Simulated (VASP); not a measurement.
# Tl15AgCl16 (a cell with a defect) in VASP: electric field gradients with PBE

Aim: the electric field gradients of Tl15AgCl16 (a cell with a defect) with PBE.

Program: VASP 6.6.1. These are calculated values, not measurements. Logs are shortened: lines on timing, memory, paths and dates and some standing lists are left out, and cuts for length are marked.

## 1. The cell of the first run

The cell holds a defect, 32 atoms: a = 10.844 Å, b = 10.844 Å, c = 10.844 Å, α = 60.00°, β = 60.00°, γ = 60.00°.

## 2. Electric field gradients, PBE

File INCAR:

```
SYSTEM = Tl15AgCl16
  ALGO = Normal
  EDIFF = 1E-8
  ENCUT = 520
  GGA = PE
  ISIF = 2
  ISMEAR = -1
  LASPH = .True.
  LCHARG = .False.
  LEFG = .True.
  LREAL = Auto
  LUSENCCL = .False.
  LWAVE = .False.
  NBANDS = 181
  NELM = 80
  PREC = Accurate
  SIGMA = 0.01
```

File KPOINTS:

```
k-points
0
Gamma
  2 2 2
  0 0 0
```

File POSCAR:

```
Tl15AgCl16
1.0
    0.0000000000      7.6680000000      7.6680000000
    7.6680000000      0.0000000000      7.6680000000
    7.6680000000      7.6680000000      0.0000000000
Ag Tl Cl
1 15 16
Direct
    0.0000000000      0.0000000000      0.0000000000
    0.5000000000      0.0000000000      0.0000000000
    0.0000000000      0.5000000000      0.0000000000
    0.0000000000      0.0000000000      0.5000000000
    0.2500000000      0.2500000000      0.2500000000
    0.5000000000      0.5000000000      0.0000000000
    0.5000000000      0.0000000000      0.5000000000
    0.7500000000      0.2500000000      0.2500000000
    0.0000000000      0.5000000000      0.5000000000
    0.2500000000      0.7500000000      0.2500000000
    0.2500000000      0.2500000000      0.7500000000
    0.5000000000      0.5000000000      0.5000000000
    0.7500000000      0.7500000000      0.2500000000
    0.7500000000      0.2500000000      0.7500000000
    0.2500000000      0.7500000000      0.7500000000
    0.7500000000      0.7500000000      0.7500000000
    0.1250000000      0.1250000000      0.1250000000
    0.6250000000      0.1250000000      0.1250000000
    0.1250000000      0.6250000000      0.1250000000
    0.1250000000      0.1250000000      0.6250000000
    0.3750000000      0.3750000000      0.3750000000
    0.6250000000      0.6250000000      0.1250000000
    0.6250000000      0.1250000000      0.6250000000
    0.8750000000      0.3750000000      0.3750000000
    0.1250000000      0.6250000000      0.6250000000
    0.3750000000      0.8750000000      0.3750000000
    0.3750000000      0.3750000000      0.8750000000
    0.6250000000      0.6250000000      0.6250000000
    0.8750000000      0.8750000000      0.3750000000
    0.8750000000      0.3750000000      0.8750000000
    0.3750000000      0.8750000000      0.8750000000
    0.8750000000      0.8750000000      0.8750000000
```

Potentials or basis: VASP PAW PBE potentials, release 64 (Ag, Tl_d, Cl).

Run with:

```sh
$ cat potpaw_PBE.64/Ag/POTCAR potpaw_PBE.64/Tl_d/POTCAR potpaw_PBE.64/Cl/POTCAR > POTCAR
$ mpirun -np 1 vasp_std > vasp.out
```

OUTCAR:

```text
SYSTEM = Tl15AgCl16
   EDIFF = 1E-8
   ENCUT = 520
   GGA = PE
   ISIF = 2
   ISMEAR = -1
   LASPH = .True.
   LREAL = Auto
   NELM = 80
   PREC = Accurate

 ion  position               nearest neighbor table
   1  0.000  0.000  0.000-   8 3.83  10 3.83  11 3.83  13 3.83  14 3.83  15 3.83
   2  0.500  0.000  0.000-  18 3.32  31 3.32  22 3.32  23 3.32  26 3.32  27 3.32  17 3.32  32 3.32
                            11 3.83  13 3.83  14 3.83  16 3.83   5 3.83  10 3.83
   3  0.000  0.500  0.000-  19 3.32  30 3.32  22 3.32  24 3.32  25 3.32  27 3.32  17 3.32  32 3.32
                            11 3.83  13 3.83  15 3.83  16 3.83   5 3.83   8 3.83
   4  0.000  0.000  0.500-  20 3.32  29 3.32  23 3.32  24 3.32  25 3.32  26 3.32  17 3.32  32 3.32
                            10 3.83  14 3.83  15 3.83  16 3.83   5 3.83   8 3.83
   5  0.250  0.250  0.250-  17 3.32  21 3.32  19 3.32  20 3.32  18 3.32  24 3.32  26 3.32  27 3.32
                             4 3.83   6 3.83   7 3.83   9 3.83   2 3.83   3 3.83
   6  0.500  0.500  0.000-  22 3.32  27 3.32  21 3.32  18 3.32  19 3.32  28 3.32  30 3.32  31 3.32
                            10 3.83  14 3.83  15 3.83  16 3.83   5 3.83   8 3.83
   7  0.500  0.000  0.500-  23 3.32  26 3.32  21 3.32  18 3.32  20 3.32  28 3.32  29 3.32  31 3.32
                            11 3.83  13 3.83  15 3.83  16 3.83   5 3.83   8 3.83
   8  0.750  0.250  0.250-  18 3.32  24 3.32  21 3.32  22 3.32  23 3.32  17 3.32  29 3.32  30 3.32
                             4 3.83   6 3.83   7 3.83  12 3.83   1 3.83   3 3.83
   9  0.000  0.500  0.500-  24 3.32  25 3.32  21 3.32  19 3.32  20 3.32  28 3.32  29 3.32  30 3.32
                            11 3.83  13 3.83  14 3.83  16 3.83   5 3.83  10 3.83
  10  0.250  0.750  0.250-  19 3.32  26 3.32  21 3.32  22 3.32  25 3.32  17 3.32  29 3.32  31 3.32
[... 33 lines left out ...]
  29  0.875  0.875  0.375-   4 3.32  13 3.32   8 3.32   9 3.32  10 3.32   7 3.32  16 3.32
  30  0.875  0.375  0.875-   3 3.32  14 3.32   8 3.32   9 3.32  11 3.32   6 3.32  16 3.32
  31  0.375  0.875  0.875-   2 3.32  15 3.32   7 3.32  10 3.32  11 3.32   6 3.32  16 3.32
  32  0.875  0.875  0.875-  16 3.32   3 3.32   4 3.32  13 3.32  14 3.32  15 3.32   2 3.32

  LATTYP: Found a face centered cubic cell.
 ALAT       =    15.3360000000

  Lattice vectors:

 A1 = (   0.0000000000,   7.6680000000,   7.6680000000)
 A2 = (   7.6680000000,   0.0000000000,   7.6680000000)
 A3 = (   7.6680000000,   7.6680000000,   0.0000000000)

Analysis of symmetry for initial positions (statically):
=====================================================================
 Subroutine PRICEL returns:
 Original cell was already a primitive cell.

 Routine SETGRP: Setting up the symmetry group for a
 face centered cubic supercell.

 Subroutine GETGRP returns: Found 48 space group operations
 (whereof 48 operations were pure point group operations)
[... 738 lines left out ...]
  Total        4.1796579      4.1796579      4.1796579     -0.0000000      0.0000000      0.0000000
  in kB        7.4263432      7.4263432      7.4263432     -0.0000000      0.0000000      0.0000000
  external PRESSURE =       7.4263432 kB  Pullay stress =       0.0000000 kB

 VOLUME and BASIS-vectors are now :
 -----------------------------------------------------------------------------
  energy-cutoff  :      520.00
  volume of cell :      901.73
      direct lattice vectors                 reciprocal lattice vectors
     0.000000000  7.668000000  7.668000000    -0.065206051  0.065206051  0.065206051
     7.668000000  0.000000000  7.668000000     0.065206051 -0.065206051  0.065206051
     7.668000000  7.668000000  0.000000000     0.065206051  0.065206051 -0.065206051

 POSITION                                       TOTAL-FORCE (eV/Angst)
 -----------------------------------------------------------------------------------
      0.00000      0.00000      0.00000         0.000000      0.000000     -0.000000
      0.00000      3.83400      3.83400         0.000000     -0.000000     -0.000000
      3.83400      0.00000      3.83400         0.000000      0.000000     -0.000000
      3.83400      3.83400      0.00000         0.000000     -0.000000     -0.000000
      3.83400      3.83400      3.83400        -0.000000     -0.000000     -0.000000
      3.83400      3.83400      7.66800         0.000000      0.000000     -0.000000
[... 24 lines left out ...]
     13.41900      9.58500      9.58500         0.156938     -0.156938     -0.156938
     13.41900     13.41900     13.41900         0.156938      0.156938      0.156938
 -----------------------------------------------------------------------------------
    total drift:                                0.000000      0.000000      0.000000

  FREE ENERGIE OF THE ION-ELECTRON SYSTEM (eV)
  ---------------------------------------------------
  free  energy   TOTEN  =       -94.7444643966 eV

  energy  without entropy=      -94.7444643966  energy(sigma->0) =      -94.74446440

 Electric field gradients (V/A^2)
---------------------------------------------------------------------
 ion       V_xx      V_yy      V_zz      V_xy      V_xz      V_yz
---------------------------------------------------------------------
   1      -0.000    -0.000     0.000    -0.001    -0.001    -0.001
   2      -1.105     0.553     0.553    -0.001    -0.001     0.662
   3       0.553    -1.105     0.553    -0.001     0.662    -0.001
   4       0.553     0.553    -1.105     0.662    -0.001    -0.001
   5      -0.000    -0.000     0.000    -0.001    -0.001    -0.001
   6       0.553     0.553    -1.105    -0.664    -0.001    -0.001
[... 24 lines left out ...]
  31      -0.000     0.000     0.000    -9.216    -9.216     9.215
  32       0.000     0.000    -0.000     9.215     9.215     9.215
---------------------------------------------------------------------

 Electric field gradients after diagonalization (V/A^2)
 (convention: |V_zz| > |V_xx| > |V_yy|)
----------------------------------------------------------------------
 ion       V_xx      V_yy      V_zz     asymmetry (V_yy - V_xx)/ V_zz
----------------------------------------------------------------------
   1       0.001     0.001    -0.003       0.000
   2      -1.105    -0.110     1.215       0.819
   3      -1.105    -0.110     1.215       0.819
   4      -1.105    -0.110     1.215       0.819
   5       0.001     0.001    -0.002       0.000
   6      -1.105    -0.111     1.217       0.817
[... 24 lines left out ...]
  31      -9.217    -9.215    18.431       0.000
  32      -9.215    -9.215    18.429       0.000
----------------------------------------------------------------------

           NMR quadrupolar parameters

 Cq : quadrupolar parameter    Cq=e*Q*V_zz/h
 eta: asymmetry parameters     (V_yy - V_xx)/ V_zz
 Q  : nuclear electric quadrupole moment in mb (millibarn)
----------------------------------------------------------------------
 ion       Cq(MHz)       eta       Q (mb)
----------------------------------------------------------------------
   1      -0.000       0.000       1.000
   2       0.003       0.819       1.000
   3       0.003       0.819       1.000
   4       0.003       0.819       1.000
   5      -0.000       0.000       1.000
   6       0.003       0.817       1.000
[... 24 lines left out ...]
  31       0.045       0.000       1.000
  32       0.045       0.000       1.000
----------------------------------------------------------------------
```

OSZICAR:

```text
N       E                     dE             d eps       ncg     rms          rms(c)
DAV:   1     0.216009700592E+04    0.21601E+04   -0.15856E+05  1094   0.160E+03
DAV:   2     0.917665128406E+02   -0.20683E+04   -0.19999E+04  1220   0.345E+02
DAV:   3    -0.960361410586E+02   -0.18780E+03   -0.18550E+03  1204   0.808E+01
DAV:   4    -0.101297051733E+03   -0.52609E+01   -0.52288E+01  1196   0.138E+01
[... 14 lines left out ...]
DAV:  19    -0.947444642200E+02   -0.54817E-07   -0.78349E-08   932   0.703E-04    0.143E-03
DAV:  20    -0.947444643084E+02   -0.88404E-07   -0.88318E-09   676   0.275E-04    0.616E-04
DAV:  21    -0.947444643626E+02   -0.54121E-07   -0.11484E-08   636   0.230E-04    0.287E-04
DAV:  22    -0.947444643935E+02   -0.30963E-07   -0.35670E-09   636   0.136E-04    0.164E-04
DAV:  23    -0.947444643966E+02   -0.30332E-08   -0.85369E-10   628   0.542E-05
   1 F= -.94744464E+02 E0= -.94744464E+02  d E =-.872018E-13
```

It took 2.2 min on 1 × NVIDIA H100 80GB with 1 thread of AMD EPYC 7R13 (Zen 3), shared host; peak memory 1.9 GiB.

Results:

```yaml
Free_energy: -94.7445 eV
Pressure: 0.7 GPa
Largest_force: 0.272 eV/Å
Band_gap_on_the_k_mesh: 2.07 eV
Largest_electric_field_gradient_by_atom: Ag -0.0; Tl +1.2, -0.0, -2.7 (each value once); Cl +18.4, +1.3 (each value once) V/Å²
```

Forces in eV/Å, atoms in the order of the input:
```
Ag   0.000  0.000  0.000
Tl   0.000  0.000  0.000
Tl   0.000  0.000  0.000
Tl   0.000  0.000  0.000
Tl   0.000  0.000  0.000
Tl   0.000  0.000  0.000
Tl   0.000  0.000  0.000
Tl  -0.062  0.000  0.000
Tl   0.000  0.000  0.000
Tl   0.000 -0.062  0.000
Tl   0.000  0.000 -0.062
Tl   0.000  0.000  0.000
Tl   0.000  0.000  0.062
Tl   0.000  0.062  0.000
Tl   0.062  0.000  0.000
Tl   0.000  0.000  0.000
Cl  -0.157 -0.157 -0.157
Cl  -0.157  0.157  0.157
Cl   0.157 -0.157  0.157
Cl   0.157  0.157 -0.157
Cl  -0.008 -0.008 -0.008
Cl  -0.008 -0.008  0.008
Cl  -0.008  0.008 -0.008
Cl  -0.008  0.008  0.008
Cl   0.008 -0.008 -0.008
Cl   0.008 -0.008  0.008
Cl   0.008  0.008 -0.008
Cl   0.008  0.008  0.008
Cl  -0.157 -0.157  0.157
Cl  -0.157  0.157 -0.157
Cl   0.157 -0.157 -0.157
Cl   0.157  0.157  0.157
```

Electric field gradients, principal values (V/Å²):
| atom | least | middle | greatest (by size) |
| --- | --- | --- | --- |
| 1 Ag | 0.001 | 0.001 | -0.003 |
| 2 Tl | -0.110 | -1.105 | 1.215 |
| 3 Tl | -0.110 | -1.105 | 1.215 |
| 4 Tl | -0.110 | -1.105 | 1.215 |
| 5 Tl | 0.001 | 0.001 | -0.002 |
| 6 Tl | -0.111 | -1.105 | 1.217 |
| 7 Tl | -0.111 | -1.105 | 1.217 |
| 8 Tl | 1.337 | 1.339 | -2.676 |
| 9 Tl | -0.111 | -1.105 | 1.217 |
| 10 Tl | 1.337 | 1.339 | -2.676 |
| 11 Tl | 1.337 | 1.339 | -2.676 |
| 12 Tl | 0.001 | 0.001 | -0.002 |
| 13 Tl | 1.337 | 1.339 | -2.676 |
| 14 Tl | 1.337 | 1.339 | -2.676 |
| 15 Tl | 1.337 | 1.339 | -2.676 |
| 16 Tl | 0.001 | 0.001 | -0.002 |
| 17 Cl | -9.215 | -9.215 | 18.429 |
| 18 Cl | -9.215 | -9.217 | 18.431 |
| 19 Cl | -9.215 | -9.217 | 18.431 |
| 20 Cl | -9.215 | -9.217 | 18.431 |
| 21 Cl | -0.646 | -0.646 | 1.293 |
| 22 Cl | -0.646 | -0.648 | 1.295 |
| 23 Cl | -0.646 | -0.648 | 1.295 |
| 24 Cl | -0.646 | -0.648 | 1.295 |
| 25 Cl | -0.646 | -0.648 | 1.295 |
| 26 Cl | -0.646 | -0.648 | 1.295 |
| 27 Cl | -0.646 | -0.648 | 1.295 |
| 28 Cl | -0.646 | -0.646 | 1.293 |
| 29 Cl | -9.215 | -9.217 | 18.431 |
| 30 Cl | -9.215 | -9.217 | 18.431 |
| 31 Cl | -9.215 | -9.217 | 18.431 |
| 32 Cl | -9.215 | -9.215 | 18.429 |

Caveat: without QUAD_EFG the Cq values of the log hold for a quadrupole moment of 1 mb, not for the nuclei; spin-orbit coupling is left out, which moves the levels of the heavy elements.
